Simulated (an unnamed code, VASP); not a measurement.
**TiNi: VASP beside the unnamed code**

File INCAR:

```
ALGO = Normal ; EDIFF = 1E-6
ENCUT = 520 ; GGA = PS
ISIF = 2 ; ISMEAR = -1
ISPIN = 2 ; LASPH = True
LCHARG = False ; LMAXMIX = 4
LORBIT = 11 ; LREAL = False
LWAVE = False ; MAGMOM = 0 1
NBANDS = 22 ; NELM = 150
PREC = Accurate ; SIGMA = 0.1
```

The input KPOINTS:

```
k-points
0
Gamma
  13 13 10
```

File POSCAR:

```
TiNi
1.0
    2.7358030000      0.0136790150      0.0136790150
    0.0136790150      2.7358030000      0.0136790150
    0.0179070500      0.0179070500      3.5814100000
Ti Ni
1 1
Direct
    0.5000000000      0.5000000000      0.5000000000
    0.0000000000      0.0000000000      0.0000000000
```

Input for the unnamed code:

```yaml
crystal:
  lattice:
    - [2.735803, 0.013679015000000001, 0.013679015000000001]
    - [0.013679015000000001, 2.735803, 0.013679015000000001]
    - [0.01790705, 0.01790705, 3.58141]
  atoms:
    - { symbol: Ti, position: [0.5, 0.5, 0.5] }
    - { symbol: Ni, position: [0.0, 0.0, 0.0], spin: 1.0 }
basis:
  ecutwfc: 520.0
kpoints:
  mp_grid:
    grid: [13, 13, 10]
hamiltonian:
  xc: pbesol
magnetization:
  spin_polarized: true
scf:
  occupations:
    method: fermi_dirac
```

Alike in both runs: task single point; functional PBEsol; k mesh 13 × 13 × 10; collinear spin.

|  | VASP | unnamed code |
| --- | --- | --- |
| version | VASP 6.6.1 | unnamed code |
| potentials or method | VASP PAW PBE potentials, release 64 (Ti_sv, Ni), cutoff 520 eV | plane waves, PAW |
| occupations | fermi-dirac, width 0.1 eV | fermi-dirac |
| valence electrons in the cell | 22 | 30 |

```csv
,VASP,unnamed code,unnamed code less VASP
net moment per atom (μB),0.00,0.00,0.000
```

VASP's potentials were made for PBE, not for PBEsol. VASP's potentials hold 22 valence electrons a cell and the unnamed code's 30, so a difference there can come from the potentials and not from the codes. The unnamed code's warnings: seeded moment not kept.
